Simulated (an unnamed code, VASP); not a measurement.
# One calculation of Co, two programs

File INCAR:

```
SYSTEM = Co
  ALGO = Normal
  EDIFF = 1E-6
  ENCUT = 690
  GGA = PS
  GGA_COMPAT = .FALSE.
  ISIF = 2
  ISMEAR = 0
  ISPIN = 2
  LASPH = .TRUE.
  LCHARG = .FALSE.
  LMAXMIX = 4
  LORBIT = 11
  LREAL = .FALSE.
  LWAVE = .FALSE.
  MAGMOM = 3 3 3 3
  NBANDS = 46
  NELM = 200
  PREC = Accurate
  SIGMA = 0.1
```

File KPOINTS:

```
k-points
0
G
  9 9 2
  0 0 0
```

File POSCAR:

```
Co
1.0
    2.4705617809      0.0000000000      0.0000000000
   -1.2352808905      2.1395692639      0.0000000000
    0.0000000000      0.0000000000      8.0882338000
Co
4
Direct
    0.0000000000      0.0000000000      0.0000000000
    0.3333333300      0.6666666700      0.2500000000
    0.0000000000      0.0000000000      0.5000000000
    0.6666666700      0.3333333300      0.7500000000
```

Input for the unnamed code:

```yaml
crystal:
  lattice:
    - [2.4705617809, 0.0, 0.0]
    - [-1.2352808905, 2.1395692639, 0.0]
    - [0.0, 0.0, 8.0882338]
  atoms:
    - { symbol: Co, position: [0.0, 0.0, 0.0], spin: 3.0 }
    - { symbol: Co, position: [0.33333333, 0.66666667, 0.25], spin: 3.0 }
    - { symbol: Co, position: [0.0, 0.0, 0.5], spin: 3.0 }
    - { symbol: Co, position: [0.66666667, 0.33333333, 0.75], spin: 3.0 }
basis:
  ecutwfc: 420
kpoints:
  mp_grid: { grid: [9, 9, 2] }
hamiltonian:
  xc: pbesol
scf:
  occupations: { method: gaussian, width: 0.1 }
  lower_state_search: "off"
output:
  forces: true
  stress: true
  eigenvalues: true
  populations: true
magnetization:
  spin_polarized: true
```

Alike in both runs: task single point; functional PBEsol; k mesh 9 × 9 × 2; occupations gaussian, width 0.1 eV; collinear spin.

```csv
,VASP,unnamed code
version,VASP 6.6.1,unnamed code
potentials or method,"VASP PAW PBE potentials, release 64 (Co_sv)","scalar-relativistic, plane waves, PAW"
plane-wave cutoff (eV),690,420
valence electrons in the cell,68,68
```

The unnamed code gave:

| Property | Result |
| --- | --- |
| gap on the k mesh at the Fermi level (eV) | none |
| pressure (GPa) | -6.5 |
| traceless stress, the component that is largest in VASP (GPa) | -0.41 |
| net moment per atom (μB) | 1.61 |
| size of the moment on the site where the two differ most (μB) | 1.68 |

Question: What did VASP give for the same quantities?

Answer: gap on the k mesh at the Fermi level (eV): none; pressure (GPa): -7.8; traceless stress, the component that is largest in VASP (GPa): -0.48; net moment per atom (μB): 1.60; size of the moment on the site where the two differ most (μB): 1.67.

VASP's potentials were made for PBE, not for PBEsol. Site moments also hang on the region over which each program counts them. A gap of «none» marks a metal or a gap that the smearing closes.

The k mesh is coarse, so the values compare programs but aren't converged.
